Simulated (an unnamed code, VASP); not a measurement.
# Mn in VASP and in the unnamed code

Contents of INCAR:

```
ALGO     = Normal         # electronic algorithm
EDIFF    = 1E-7           # SCF threshold, eV
EDIFFG   = -0.01          # ionic threshold
ENCUT    = 600            # plane-wave cutoff, eV
GGA      = PS             # functional
IBRION   = 2              # ionic algorithm
ISIF     = 3              # what is computed and relaxed
ISMEAR   = 0              # smearing method
LASPH    = T              # aspherical terms in the spheres
LCHARG   = F              # write CHGCAR
LREAL    = F              # projectors in reciprocal space
LWAVE    = F              # write WAVECAR
NELM     = 100            # most SCF steps
NSW      = 100            # ionic steps
PREC     = Accurate       # precision mode
SIGMA    = 0.1            # smearing width, eV
```

KPOINTS

```
k-points
0
Gamma
  21 21 6
```

The input POSCAR:

```
Mn
1.0
    2.4574210997      0.0000000000      0.0000000000
   -1.2287105499      2.1281891002      0.0000000000
    0.0000000000      0.0000000000      7.9027904711
Mn
4
Direct
    0.0000000000      0.0000000000      0.0000000000
    0.0000000000      0.0000000000      0.5000000000
    0.3333333333      0.6666666667      0.7500000000
    0.6666666667      0.3333333333      0.2500000000
```

Input for the unnamed code:

```yaml
crystal:
  lattice:
    - [2.4574210997, 0.0, 0.0]
    - [-1.2287105499, 2.1281891002, 0.0]
    - [0.0, 0.0, 7.9027904711]
  atoms:
    - { symbol: Mn, position: [0.0, 0.0, 0.0] }
    - { symbol: Mn, position: [0.0, 0.0, 0.5] }
    - { symbol: Mn, position: [0.3333333333, 0.6666666667, 0.75] }
    - { symbol: Mn, position: [0.6666666667, 0.3333333333, 0.25] }
basis:
  ecutwfc: 420
kpoints:
  mp_grid: { grid: [21, 21, 6] }
hamiltonian:
  xc: pbesol
scf:
  occupations: { method: gaussian, width: 0.1 }
output:
  forces: true
  stress: true
  eigenvalues: true
relax:
  adjacent_minimum: "off"
  f_tol: 0.01
  max_steps: 80
  cell: { stress_tol: 0.05 }
```

Alike in both runs: task relaxation of cell and atoms; functional PBEsol; k mesh 21 × 21 × 6; occupations gaussian, width 0.1 eV; no spin polarisation.

|  | VASP | unnamed code |
| --- | --- | --- |
| version | VASP 6.6.1 | unnamed code |
| potentials or method | VASP PAW PBE potentials, release 64 (Mn_pv) | scalar-relativistic, plane waves, PAW |
| plane-wave cutoff (eV) | 600 | 420 |
| valence electrons in the cell | 52 | 60 |

|  | VASP | unnamed code | unnamed code less VASP |
| --- | --- | --- | --- |
| gap on the k mesh at the Fermi level, each at its own relaxed structure (eV) | none | none | - |
| relaxed volume (Å³/atom) | 10.31 | 10.32 | +0.005 |
| relaxed length of the cell vector where the two differ most in proportion (Å) | 7.915 | 7.918 | +0.0030 |

VASP's potentials were made for PBE, not for PBEsol. A gap of «none» marks a metal or a gap that the smearing closes. VASP's potentials hold 52 valence electrons a cell and the unnamed code's 60, so a difference there can come from the potentials and not from the codes.
